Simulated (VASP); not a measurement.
CsBr:

```
CELL_PARAMETERS angstrom
4.24021 0.00000 0.00000
0.00000 4.24021 0.00000
0.00000 0.00000 4.24021
ATOMIC_POSITIONS crystal
Cs 0.00000 0.00000 0.00000
Br 0.50000 0.50000 0.50000
```

Base run:

* Program: VASP 6.6.1
* Functional: PBEsol
* Potentials or basis: VASP PAW PBE potentials, release 64 (Cs_sv, Br)
* Cutoff: 500 eV
* k mesh: 6 × 6 × 6
* Occupations: gaussian, width 0.05 eV
* Spin: no spin polarisation

Its results: band gap on the k mesh 4.44 eV; pressure 0.1 GPa.

The run is repeated on the same cell with these changes: functional from PBEsol to PBE; k mesh from 6 × 6 × 6, through Γ to 6 × 6 × 6, shifted. What comes out?

Band gap on the k mesh 5.22 eV; pressure 1.7 GPa.

Several settings changed at once.

Caveats: spin-orbit coupling is left out, which moves the levels of the heavy elements; the PAW data sets were made with another functional, which shifts forces and pressure a little (at least some runs); a shifted mesh leaves out Γ, where band edges can lie (at least some runs).

A k mesh can miss the band edges.

Wall times with 2 atoms in the input: PBE single point, 6 s; PBEsol single point, 8.5 s. They ran on one MPI rank of Intel Xeon Platinum 8488C (Sapphire Rapids). Launch command: `mpirun -np 1 vasp_std > vasp.out`. The times give a sense of scale, and aren't a controlled comparison. The hosts were shared, so the times are rough.
